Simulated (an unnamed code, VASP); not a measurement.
# Cu in VASP and in the unnamed code

INCAR

```
  PREC = Accurate
  ENCUT = 820
  EDIFF = 1E-6
  ISMEAR = 0
  SIGMA = 0.15
  LREAL = F
  LASPH = T
  NELM = 120
  ALGO = Normal
  ISIF = 2
  LWAVE = F
  LCHARG = F
  GGA = CA
  NBANDS = 16
  GGA_COMPAT = F
```

The input KPOINTS:

```
regular mesh
0
Gamma
  24 24 24
```

File POSCAR:

```
Cu
1.0
   -1.4418263279      1.4418263279      1.3143688805
    1.4418263279     -1.4418263279      1.3143688805
    1.4418263279      1.4418263279     -1.3143688805
Cu
1
Direct
    0.0000000000      0.0000000000      0.0000000000
```

Input for the unnamed code:

```yaml
crystal:
  lattice:
    - [-1.4418263279, 1.4418263279, 1.3143688805]
    - [1.4418263279, -1.4418263279, 1.3143688805]
    - [1.4418263279, 1.4418263279, -1.3143688805]
  atoms:
    - { symbol: Cu, position: [0.0, 0.0, 0.0] }
basis:
  ecutwfc: 520.0
kpoints:
  mp_grid: { grid: [24, 24, 24] }
hamiltonian:
  xc: lda
  pseudopotentials: { kind: paw, paw: { folder: soft_1 } }
scf:
  occupations: { method: gaussian, width: 0.15 }
output:
  forces: true
  stress: true
  eigenvalues: true
```

Alike in both runs: task single point; functional LDA; k mesh 24 × 24 × 24; occupations gaussian, width 0.15 eV; no spin polarisation.

```csv
,VASP,unnamed code
version,VASP 6.6.1,unnamed code
potentials or method,"VASP PAW LDA potentials, release 64 (Cu_sv_GW)","scalar-relativistic, plane waves, PAW"
plane-wave cutoff (eV),820,520
valence electrons in the cell,19,19
```

|  | VASP | unnamed code | unnamed code less VASP |
| --- | --- | --- | --- |
| gap on the k mesh at the Fermi level (eV) | none | none | - |
| pressure (GPa) | -0.4 | 0.1 | +0.55 |
| traceless stress, the component that is largest in VASP (GPa) | 0.52 | 0.51 | -0.014 |

The unnamed code warns that its potentials were made for another functional, while VASP's fit it. LDA's correlation is that of Perdew and Zunger in VASP and of Perdew and Wang (1992) in the unnamed code. A gap of «none» marks a metal or a gap that the smearing closes.

Run times:

- unnamed code: 4.2 s of wall time on 1 thread of an AMD EPYC 9R45 (Zen 5), started by `dft run input.yaml --threads 1 --pin off --max-ram 2048MiB --backend cpu --events-out ev --progress --plain --runs-dir out`.

Each time is that of a single run on a host shared with other jobs, which can slow it. A run may also have computed things that aren't shown. The unnamed code was a development build.
